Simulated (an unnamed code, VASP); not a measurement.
# Ag2Pd in VASP and in the unnamed code

File INCAR:

```
PREC     = Accurate       # precision mode
ENCUT    = 600            # plane-wave cutoff, eV
EDIFF    = 1E-6           # SCF threshold, eV
ISMEAR   = 0              # smearing method
SIGMA    = 0.1            # smearing width, eV
LREAL    = F              # projectors in reciprocal space
LASPH    = T              # aspherical terms in the spheres
NELM     = 80             # most SCF steps
ALGO     = Fast           # electronic algorithm
ISIF     = 3              # what is computed and relaxed
LWAVE    = F              # write WAVECAR
LCHARG   = F              # write CHGCAR
GGA      = PE             # functional
IBRION   = 2              # ionic algorithm
NSW      = 90             # ionic steps
EDIFFG   = -0.04          # ionic threshold
```

Contents of KPOINTS:

```
Automatic mesh
0
Gamma
  4 4 6
```

POSCAR

```
Ag2Pd
1.0
    5.6049599010      0.0000000000      0.0000000000
    0.0000000000      5.6049599010      0.0000000000
    0.0000000000      0.0000000000      3.6101602845
Ag Pd
4 2
Direct
    0.3060000000      0.3060000000      0.0000000000
    0.1940000000      0.8060000000      0.5000000000
    0.6940000000      0.6940000000      0.0000000000
    0.8060000000      0.1940000000      0.5000000000
    0.0000000000      0.0000000000      0.0000000000
    0.5000000000      0.5000000000      0.5000000000
```

Input for the unnamed code:

```yaml
crystal:
  lattice:
    - [5.604959901, 0.0, 0.0]
    - [0.0, 5.604959901, 0.0]
    - [0.0, 0.0, 3.6101602845]
  atoms:
    - { symbol: Ag, position: [0.306, 0.306, 0.0] }
    - { symbol: Ag, position: [0.194, 0.806, 0.5] }
    - { symbol: Ag, position: [0.694, 0.694, 0.0] }
    - { symbol: Ag, position: [0.806, 0.194, 0.5] }
    - { symbol: Pd, position: [0.0, 0.0, 0.0] }
    - { symbol: Pd, position: [0.5, 0.5, 0.5] }
basis:
  ecutwfc: 420
kpoints:
  mp_grid: { grid: [4, 4, 6] }
hamiltonian:
  xc: pbe
scf:
  occupations: { method: gaussian, width: 0.1 }
  lower_state_search: "off"
output:
  forces: true
  stress: true
  eigenvalues: true
relax:
  adjacent_minimum: "off"
  f_tol: 0.04
  max_steps: 70
  cell: { stress_tol: 0.4 }
```

Alike in both runs: task relaxation of cell and atoms; functional PBE; k mesh 4 × 4 × 6; occupations gaussian, width 0.1 eV; no spin polarisation.

|  | VASP | unnamed code |
| --- | --- | --- |
| version | VASP 6.6.1 | unnamed code |
| potentials or method | VASP PAW PBE potentials, release 64 (Ag, Pd), cutoff 600 eV | scalar-relativistic, plane waves, PAW |
| valence electrons in the cell | 64 | 112 |

```tsv
	VASP	unnamed code	unnamed code less VASP
gap on the k mesh at the Fermi level, each at its own relaxed structure (eV)	none	none	-
relaxed volume (Å³/atom)	24.07	24.07	+0.001
relaxed cell length with the largest relative difference (Å)	4.487	4.500	+0.0127
```

A gap of «none» marks a metal or a gap that the smearing closes. VASP's potentials hold 64 valence electrons a cell and the unnamed code's 112, so a difference there can come from the potentials and not from the codes.

Noted on VASP's run: the volume moved by over 15 %.

Time and hardware:

|  | VASP | unnamed code |
| --- | --- | --- |
| wall time | not given | 132 s |
| run on | 1 core | 1 thread |
| processor | Intel Xeon 6975P-C | Intel Xeon Platinum 8375C (Ice Lake) |
| launch command | `mpirun -np 1 vasp_std > vasp.out` | `dft run input.yaml --threads 1 --pin off --max-ram 2560MiB --backend cpu --events-out ev --progress --plain --runs-dir out` |

Each run was timed once on a shared host, so it is rough. The unnamed code's time covers its whole relaxation, of 12 steps. The unnamed code was a development build.
